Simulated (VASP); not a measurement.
SiC, 2 atoms in the cell. The structure is cubic, space group F-43m (No. 216). The conventional cell has a = 4.176 Å, b = 4.176 Å, c = 4.176 Å, α = 90.00°, β = 90.00°, γ = 90.00°. Si (site symmetry -43m) has 4 C at 1.81 Å within 2.4 Å. C (site symmetry -43m) has 4 Si at 1.81 Å within 2.4 Å. 

- Program: VASP 6.6.1
- Task: single point
- Functional: PBE
- Potentials or basis: VASP PAW PBE potentials, release 64 (Si, C)
- Cutoff: 600 eV
- k mesh: 8 × 8 × 8
- Occupations: gaussian, width 0.01 eV
- Spin: no spin polarisation
- Dipole correction: no
- Further INCAR settings: ALGO = Normal; EDIFF = 1e-06; NBANDS = 11

Potentials or basis: VASP PAW PBE potentials, release 64 (Si, C).

Command:

```console
$ cat potpaw_PBE.64/Si/POTCAR potpaw_PBE.64/C/POTCAR > POTCAR
$ mpirun -np 1 vasp_std > vasp.out
```

Hardware: 1 thread of Intel Xeon 8481C, on a shared host.

Problem. How long does it take, and how much memory?

Solution. It took 3.8 s on 1 thread of Intel Xeon 8481C, with other jobs on the host, peak memory 0.13 GiB. Counts: scf iterations 12, k points 29.
